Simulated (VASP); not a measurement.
A run of VASP 6.6.1:

File POSCAR:

```
MgO
1.0
    4.2042173703      0.0000000000      0.0000000000
    0.0000000000     -4.2042173703      0.0000000000
    0.0000000000      0.0000000000     -4.2042173703
Mg O
4 4
Direct
    0.0000000000      0.0000000000      0.0000000000
    0.5000000000      0.5000000000      0.0000000000
    0.5000000000      0.0000000000      0.5000000000
    0.0000000000      0.5000000000      0.5000000000
    0.4821607702      0.0000000000      0.0000000000
    0.0000000000      0.5000000000      0.0000000000
    0.0000000000      0.0000000000      0.5000000000
    0.5000000000      0.5000000000      0.5000000000
```

File INCAR.step1:

```
PREC = Accurate
ENCUT = 520
ISMEAR = 0
SIGMA = 0.05
LREAL = F
LASPH = T
NELM = 60
NBANDS = 26
GGA = PE
ALGO = Normal
EDIFF = 1E-4
LWAVE = T
LCHARG = F
```

File INCAR.step2:

```
PREC = Accurate
ENCUT = 520
EDIFF = 1E-7
ISMEAR = 0
SIGMA = 0.05
LREAL = F
LASPH = T
NELM = 60
ALGO = Normal
ISIF = 2
LWAVE = F
LCHARG = T
METAGGA = R2SCAN
LMIXTAU = T
LELF = T
LVHAR = T
NBANDS = 26
ISTART = 1
```

File KPOINTS:

```
Automatic mesh
0
Gamma
  6 6 6
```

Potentials or basis: VASP PAW PBE potentials, release 64 (Mg, O).

Run with:

```console
$ cat potpaw_PBE.64/Mg/POTCAR potpaw_PBE.64/O/POTCAR > POTCAR
$ cp INCAR.step1 INCAR
$ mpirun -np 1 vasp_std > vasp.out
$ cp INCAR.step2 INCAR
$ mpirun -np 1 vasp_std > vasp.out
```

Hardware: 1 thread of AMD EPYC 9R45 96-Core Processor (Zen 5), on a shared host.

Q: Estimate the wall time of this run.

A: It took 2 min on 1 thread of AMD EPYC 9R45 96-Core Processor (Zen 5), on a shared host, peak memory 0.19 GiB. Counts: k points 40.
